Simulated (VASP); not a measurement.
Set up this calculation in VASP 6.6.1, as the native input.

```
Task                   : single point
Functional             : LDA
Potentials or basis    : VASP PAW LDA potentials, release 64 (Na_pv, Cl)
Cutoff                 : 500 eV
k mesh                 : 6 × 6 × 4
Occupations            : gaussian, width 0.02 eV
Spin                   : no spin polarisation
Dipole correction      : no
Further INCAR settings : ALGO = Normal; EDIFF = 1e-06; NBANDS = 22
```

The structure of NaCl lies in POSCAR:

```
NaCl
1.0
    3.8635256282      0.0000000000      0.0000000000
    0.0000000000      3.8635256282      0.0000000000
    0.0000000000      0.0000000000      5.4638503069
Na Cl
2 2
Direct
    0.0000000000      0.0000000000      0.0000000000
    0.5000000000      0.5000000000      0.5000000000
    0.5000000000      0.5000000000      0.0000000000
    0.0000000000      0.0000000000      0.5000000000
```

The input as run:

INCAR

```
  ALGO = Normal
  EDIFF = 1E-6
  ENCUT = 500
  GGA = CA
  GGA_COMPAT = F
  ISIF = 2
  ISMEAR = 0
  LASPH = T
  LCHARG = T
  LELF = T
  LREAL = F
  LVHAR = T
  LWAVE = F
  NBANDS = 22
  NELM = 120
  PREC = Accurate
  SIGMA = 0.02
```

KPOINTS

```
k-points
0
Gamma
  6 6 4
```

Potentials or basis: VASP PAW LDA potentials, release 64 (Na_pv, Cl).

Run with:

```bash
$ cat potpaw_LDA.64/Na_pv/POTCAR potpaw_LDA.64/Cl/POTCAR > POTCAR
$ mpirun -np 1 vasp_std > vasp.out
```

It gave:

```json
{
 "Pressure": "0.0 GPa",
 "Band gap on the k mesh": "5.08 eV"
}
```

Run time: 31 s on 1 thread of Intel Xeon 8481C, on a shared host, peak memory 0.17 GiB.
